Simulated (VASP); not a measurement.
# Li4Nb3FeO12 (P1) in VASP: single point with PBEsol+U

Aim: the single point of Li4Nb3FeO12 with PBEsol+U.

All numbers are computed with VASP 6.6.1; they aren't measurements. Logs are shortened: lines on timing, memory, paths and dates and some standing lists are left out, and cuts for length are marked.

## (1) The cell of the first run

The typed cell holds 20 atoms: a = 10.994 Å, b = 5.497 Å, c = 5.497 Å, α = 55.88°, β = 55.88°, γ = 55.88°.

## (2) Single point, PBEsol+U, collinear spin, ferromagnetic start

File INCAR:

```
SYSTEM = Li4Nb3FeO12
  ALGO = Normal
  EDIFF = 1E-6
  ENCUT = 520
  GGA = PS
  ISIF = 2
  ISMEAR = 0
  ISPIN = 2
  KPAR = 4
  LASPH = .True.
  LCHARG = .False.
  LDAU = .True.
  LDAUJ = 0 0 0 0
  LDAUL = -1 2 -1 -1
  LDAUPRINT = 1
  LDAUTYPE = 2
  LDAUU = 0 4 0 0
  LMAXMIX = 4
  LORBIT = 11
  LREAL = Auto
  LWAVE = .False.
  MAGMOM = 0 0 0 0 3 0 0 0 0 0 0 0 0 0 0 0 0 0 0 0
  NBANDS = 86
  NELM = 150
  PREC = Accurate
  SIGMA = 0.05
```

File KPOINTS:

```
k-points
0
Gamma
  2 4 4
  0 0 0
```

File POSCAR:

```
Li4Nb3FeO12
1.0
    5.1516015000      2.9742785000      9.2460000000
   -2.5758008000      1.4871393000      4.6230000000
    0.0000000000     -2.9742785000      4.6230000000
Li Fe Nb O
4 1 3 12
Direct
    0.1345288461      0.2887421678      0.2946669758
    0.6526673053      0.2697027240      0.2753589414
    0.3854382909      0.7856548798      0.7816133924
    0.8929599017      0.7781423793      0.7810967820
    0.9972103303      0.9976926322      0.9961939019
    0.5008326418      0.9958190093      0.9986100141
    0.2425697887      0.5037020758      0.5061052518
    0.7567926026      0.4954244722      0.4931481108
    0.0539745833      0.3362289600      0.7358956739
    0.5644080411      0.3471632838      0.7155994850
    0.3587598099      0.1235174796      0.3487372769
    0.8688964847      0.1140260608      0.3329832896
    0.1628957520      0.7375226160      0.1221508599
    0.6790272395      0.7197976437      0.1135374178
    0.1071754069      0.8541460929      0.6342251239
    0.6126590053      0.8503347816      0.6127839093
    0.4224607075      0.6190124443      0.2193534704
    0.9282267635      0.6308070978      0.2205128294
    0.3059205144      0.2252757534      0.8536038340
    0.8162359845      0.2145674459      0.8511034596
```

Potentials or basis: VASP PAW PBE potentials, release 64 (Li_sv, Fe, Nb_sv, O).

Launch:

```
> cat potpaw_PBE.64/Li_sv/POTCAR potpaw_PBE.64/Fe/POTCAR potpaw_PBE.64/Nb_sv/POTCAR potpaw_PBE.64/O/POTCAR > POTCAR
> mpirun -np 4 vasp_std > vasp.out
```

OUTCAR:

```text
SYSTEM = Li4Nb3FeO12
   EDIFF = 1E-6
   ENCUT = 520
   GGA = PS
   ISIF = 2
   ISMEAR = 0
   ISPIN = 2
   LASPH = .True.
   LORBIT = 11
   LREAL = Auto
   NELM = 150
   PREC = Accurate

 ion  position               nearest neighbor table
   1  0.135  0.289  0.295-  18 2.06  15 2.11  19 2.15   9 2.19  13 2.23  11 2.24
   2  0.653  0.270  0.275-  20 2.06  16 2.09  12 2.18  17 2.22  10 2.24  14 2.25
   3  0.385  0.786  0.782-  11 2.10  13 2.14  10 2.16  17 2.24  19 2.25
   4  0.893  0.778  0.781-  14 2.08   9 2.11  12 2.15  15 2.23  20 2.24  18 2.27
   5  0.997  0.998  0.996-  12 1.79   9 1.79  13 1.80  15 2.01  18 2.01  20 2.02
   6  0.501  0.996  0.999-  14 1.88  11 1.88  10 1.89  17 2.12  16 2.13  19 2.14
   7  0.243  0.504  0.506-  19 1.87  15 1.88  17 1.89  11 2.13   9 2.15  13 2.15
   8  0.757  0.495  0.493-  18 1.87  16 1.88  20 1.89  14 2.13  10 2.13  12 2.16
   9  0.054  0.336  0.736-   5 1.79   4 2.11   7 2.15   1 2.19
  10  0.564  0.347  0.716-   6 1.89   8 2.13   3 2.16   2 2.24
  11  0.359  0.124  0.349-   6 1.88   3 2.10   7 2.13   1 2.24
  12  0.869  0.114  0.333-   5 1.79   4 2.15   8 2.16   2 2.18
  13  0.163  0.738  0.122-   5 1.80   3 2.14   7 2.15   1 2.23
  14  0.679  0.720  0.114-   6 1.88   4 2.08   8 2.13   2 2.25
  15  0.107  0.854  0.634-   7 1.88   5 2.01   1 2.11   4 2.23
  16  0.613  0.850  0.613-   8 1.88   2 2.09   6 2.13
  17  0.422  0.619  0.219-   7 1.89   6 2.12   2 2.22   3 2.24
  18  0.928  0.631  0.221-   8 1.87   5 2.01   1 2.06   4 2.27
  19  0.306  0.225  0.854-   7 1.87   6 2.14   1 2.15   3 2.25
  20  0.816  0.215  0.851-   8 1.89   5 2.02   2 2.06   4 2.24

  LATTYP: Found a base centered monoclinic cell.
 ALAT       =     9.7126128699
 B/A-ratio  =     0.5304032623
 C/A-ratio  =     0.9186853905
 COS(beta)  =    -0.3062284648

  Lattice vectors:

 A1 = (  -2.5758008000,   1.4871393000,   4.6230000000)
 A2 = (   0.0000000000,  -2.9742785000,   4.6230000000)
 A3 = (   7.7274023000,   4.4614177000,   0.0000000000)

Analysis of symmetry for initial positions (statically):
=====================================================================
 Subroutine PRICEL returns:
 Original cell was already a primitive cell.

 Routine SETGRP: Setting up the symmetry group for a
 base centered monoclinic supercell.

 Subroutine GETGRP returns: Found  1 space group operations
 (whereof  1 operations were pure point group operations)
 out of a pool of  4 trial point group operations.

The static configuration has the point symmetry C_1 .

Analysis of symmetry for dynamics (positions and initial velocities):
=====================================================================
 Subroutine PRICEL returns:
 Original cell was already a primitive cell.

 Routine SETGRP: Setting up the symmetry group for a
 base centered monoclinic supercell.

 Subroutine GETGRP returns: Found  1 space group operations
 (whereof  1 operations were pure point group operations)
 out of a pool of  4 trial point group operations.

The dynamic configuration has the point symmetry C_1 .

Analysis of structural, dynamic, and magnetic symmetry:
=====================================================================
 Subroutine PRICEL returns:
 Original cell was already a primitive cell.

 Routine SETGRP: Setting up the symmetry group for a
 base centered monoclinic supercell.

 Subroutine GETGRP returns: Found  1 space group operations
 (whereof  1 operations were pure point group operations)
 out of a pool of  4 trial point group operations.

The overall configuration has the point symmetry C_1 .

 Subroutine INISYM returns: Found  1 space group operations
 (whereof  1 operations are pure point group operations),
 and found     1 'primitive' translations

----------------------------------------------------------------------------------------

                                     Primitive cell

[... 172 lines left out ...]
   IVDW    =     0    specifies the selected vdW correction
   LEPSILON=     F    determine dielectric tensor
   LRPA    =     F    only Hartree local field effects (RPA)
 spin polarized calculation
 Gauss-broadening in eV      SIGMA  =   0.05
  energy-cutoff  :      520.00
  volume of cell :      212.50
 maximum number of plane-waves:      5742
 NGX is ok and might be reduce to    84

atom =   5  type =  2  l = 2

 onsite density matrix

spin component  1

  0.8971  0.1036 -0.0010  0.0738  0.0015
  0.1036  0.8229  0.0012  0.0015  0.0712
 -0.0010  0.0012  0.9942  0.0002 -0.0003
  0.0738  0.0015  0.0002  0.8223 -0.1037
  0.0015  0.0712 -0.0003 -0.1037  0.9028

spin component  2

  0.3089 -0.0930  0.0028 -0.0682 -0.0019
 -0.0930  0.3619 -0.0005 -0.0006 -0.0658
  0.0028 -0.0005  0.2303  0.0007  0.0004
 -0.0682 -0.0006  0.0007  0.3625  0.0905
 -0.0019 -0.0658  0.0004  0.0905  0.3067

 occupancies and eigenvectors

  o =  0.2164  v =  0.0000  0.0000  0.0000  0.0000  0.0000 -0.7440 -0.5752  0.1454 -0.2139 -0.2204      0.0000  0.0000  0.0000  0.0000  0.0000  0.0000  0.0000  0.0000  0.0000  0.0000
  o =  0.2197  v =  0.0000  0.0000  0.0000  0.0000  0.0000 -0.2073  0.2121  0.0746 -0.5780  0.7565      0.0000  0.0000  0.0000  0.0000  0.0000  0.0000  0.0000  0.0000  0.0000  0.0000
  o =  0.2307  v =  0.0000  0.0000  0.0000  0.0000  0.0000  0.1204  0.0758  0.9865  0.0761 -0.0274      0.0000  0.0000  0.0000  0.0000  0.0000  0.0000  0.0000  0.0000  0.0000  0.0000
  o =  0.4498  v =  0.0000  0.0000  0.0000  0.0000  0.0000  0.1673 -0.6219  0.0063  0.4859  0.5908      0.0000  0.0000  0.0000  0.0000  0.0000  0.0000  0.0000  0.0000  0.0000  0.0000
  o =  0.4538  v =  0.0000  0.0000  0.0000  0.0000  0.0000 -0.6008  0.4813 -0.0063  0.6150  0.1709      0.0000  0.0000  0.0000  0.0000  0.0000  0.0000  0.0000  0.0000  0.0000  0.0000
  o =  0.7274  v =  0.5148 -0.3158  0.0036 -0.7342 -0.3103  0.0000  0.0000  0.0000  0.0000  0.0000      0.0000  0.0000  0.0000  0.0000  0.0000  0.0000  0.0000  0.0000  0.0000  0.0000
  o =  0.7306  v = -0.3116  0.7399 -0.0047 -0.3258 -0.4993  0.0000  0.0000  0.0000  0.0000  0.0000      0.0000  0.0000  0.0000  0.0000  0.0000  0.0000  0.0000  0.0000  0.0000  0.0000
  o =  0.9928  v =  0.7905  0.5242  0.0872  0.2896  0.0938  0.0000  0.0000  0.0000  0.0000  0.0000      0.0000  0.0000  0.0000  0.0000  0.0000  0.0000  0.0000  0.0000  0.0000  0.0000
  o =  0.9941  v =  0.0044  0.2001 -0.7925 -0.2958  0.4943  0.0000  0.0000  0.0000  0.0000  0.0000      0.0000  0.0000  0.0000  0.0000  0.0000  0.0000  0.0000  0.0000  0.0000  0.0000
  o =  0.9943  v =  0.1139 -0.1947 -0.6035  0.4284 -0.6335  0.0000  0.0000  0.0000  0.0000  0.0000      0.0000  0.0000  0.0000  0.0000  0.0000  0.0000  0.0000  0.0000  0.0000  0.0000

 number of electron     131.0000009 magnetization       3.0012401

 Free energy of the ion-electron system (eV)
  ---------------------------------------------------
  ext. energy  EPLUGINS =         0.00000000
  ---------------------------------------------------
  free energy    TOTEN  =      -154.63419138 eV

  energy without entropy =     -154.63419138  energy(sigma->0) =     -154.63419138

 E-fermi :   3.1637     XC(G=0): -10.8916

 val. band max:        2.9061580795   @ k =   0.5000   0.2500   0.2500
 cond. band min:       3.7808003236   @ k =   0.5000   0.0000   0.5000
 fundamental gap:      0.8746422441
 Fermi energy:         3.1637351813

 spin component 1

 k-point     1 :       0.0000    0.0000    0.0000
  band No.  band energies     occupation
      1     -51.4108      1.00000
      2     -51.4045      1.00000
      3     -51.3996      1.00000
      4     -39.4469      1.00000
      5     -39.2730      1.00000
      6     -39.2395      1.00000
[... 1589 lines left out ...]
     76       7.5322      0.00000
     77       7.6824      0.00000
 Fermi energy:         3.1637351813

 spin component 2

 k-point     1 :       0.0000    0.0000    0.0000
  band No.  band energies     occupation
      1     -51.4062      1.00000
      2     -51.3965      1.00000
      3     -51.3911      1.00000
      4     -39.4463      1.00000
      5     -39.2697      1.00000
      6     -39.2377      1.00000
[... 1589 lines left out ...]
     76       7.6324      0.00000
     77       7.6988      0.00000
 [bands above 77 left out]

------------------------ aborting loop because EDIFF is reached ----------------------------------------

  FORCE on cell =-STRESS in cart. coord.  units (eV):
  Direction    XX          YY          ZZ          XY          YZ          ZX
  --------------------------------------------------------------------------------------
  -------------------------------------------------------------------------------------
  Total       -7.0057528     -7.4811456     -8.6059828     -0.0655559     -0.0883198      0.1268258
  in kB      -52.8197503    -56.4039661    -64.8846561     -0.4942575     -0.6658859      0.9562007
  external PRESSURE =     -58.0361242 kB  Pullay stress =       0.0000000 kB

 VOLUME and BASIS-vectors are now :
 -----------------------------------------------------------------------------
  energy-cutoff  :      520.00
  volume of cell :      212.50
      direct lattice vectors                 reciprocal lattice vectors
     5.151601500  2.974278500  9.246000000     0.097057196  0.056035999  0.036051626
    -2.575800800  1.487139300  4.623000000    -0.194114390  0.112071996  0.072103251
     0.000000000 -2.974278500  4.623000000    -0.000000002 -0.224143994  0.072103253

 POSITION                                       TOTAL-FORCE (eV/Angst)
 -----------------------------------------------------------------------------------
     -0.05070     -0.04690      3.94095        -0.005775     -0.004820     -0.006624
      2.66758      1.52331      8.55438         0.008365      0.007044     -0.001287
     -0.03807     -0.00996     10.80924         0.001254      0.001221     -0.000230
      2.59583      1.48992     15.46467         0.003092      0.000530      0.008583
      2.56737      1.48673     18.43794        -0.011658     -0.002037      0.010392
      0.01506      0.00039     13.85094         0.030449     -0.015116     -0.041407
[... 12 lines left out ...]
      0.99572     -1.29395      7.81620         0.017726     -0.003132      0.020172
      3.65224      0.21539     12.47351         0.002593      0.001354     -0.008413
 -----------------------------------------------------------------------------------
    total drift:                               -0.006440      0.001644     -0.008421

  FREE ENERGIE OF THE ION-ELECTRON SYSTEM (eV)
  ---------------------------------------------------
  free  energy   TOTEN  =      -154.6341913758 eV

  energy  without entropy=     -154.6341913758  energy(sigma->0) =     -154.63419138

 total charge

# of ion       s       p       d       tot
------------------------------------------
    1        2.012   0.048   0.000   2.060
    2        2.012   0.047   0.000   2.059
    3        2.010   0.044   0.000   2.054
    4        2.012   0.047   0.000   2.059
    5        0.478   0.777   5.977   7.232
    6        2.218   6.141   2.106  10.465
[... 12 lines left out ...]
   19        1.568   3.474   0.000   5.042
   20        1.568   3.438   0.000   5.006
--------------------------------------------------
tot         33.976  60.735  12.324 107.035

 magnetization (x)

# of ion       s       p       d       tot
------------------------------------------
    1        0.001   0.001   0.000   0.001
    2        0.000   0.000   0.000   0.001
    3        0.000   0.000   0.000   0.000
    4        0.000   0.001   0.000   0.001
    5        0.012   0.014   2.868   2.894
    6        0.000   0.000   0.004   0.004
[... 12 lines left out ...]
   19        0.000  -0.007   0.000  -0.007
   20        0.001  -0.020   0.000  -0.019
--------------------------------------------------
tot          0.026  -0.007   2.900   2.919
```

Run time: 19 min. Hardware: 4 MPI ranks of Oxide Virtual Turin-like, shared host; peak memory 0.81 GiB.

Results:

```
Free energy                                           : -154.6342 eV
Largest force                                         : 0.054 eV/Å
Band gap on the k mesh                                : 0.87 eV (least direct gap 0.92 eV)
Net moment                                            : 3.00 μB per cell
Site moments                                          : Li +0.00; Fe +2.89; Nb +0.00, +0.01 (each value once); O +0.04, -0.01, +0.03, +0.01, +0.00, -0.02 (each value once) μB
Valence electrons inside the program's atomic spheres : Li 2.06, 2.05 (each value once); Fe 7.23; Nb 10.46, 10.47 (each value once); O 4.96, 5.04, 5.05, 5.01 (each value once)
```

Forces on the atoms (eV/Å):
```
Li  -0.006 -0.005 -0.007
Li   0.008  0.007 -0.001
Li   0.001  0.001  0.000
Li   0.003  0.001  0.009
Fe  -0.012 -0.002  0.010
Nb   0.030 -0.015 -0.041
Nb  -0.018 -0.028 -0.001
Nb   0.022  0.025  0.009
O    0.009 -0.004 -0.012
O    0.003  0.026  0.015
O   -0.018  0.012  0.012
O    0.006  0.006 -0.015
O   -0.004 -0.014 -0.007
O   -0.019 -0.011 -0.001
O    0.006 -0.002 -0.007
O   -0.023 -0.017  0.017
O   -0.007  0.019  0.016
O   -0.004  0.002 -0.009
O    0.018 -0.003  0.020
O    0.003  0.001 -0.008
```

Eigenvalues of the final occupation matrices:
```csv
site,spin,trace,eigenvalues
site 5 d,1,4.44,0.73 0.73 0.99 0.99 0.99
site 5 d,2,1.57,0.22 0.22 0.23 0.45 0.45
```

Caveat: the cutoff is under 1.25 times the usual one of these potentials, so pressure, stress and relaxed cells hold a basis-set (Pulay) error; the PAW data sets were made with another functional, which shifts forces and pressure a little; a cell with one magnetic atom can't hold antiferromagnetic order, which such compounds often take. The state reached can hang on the start; a lower one may exist.
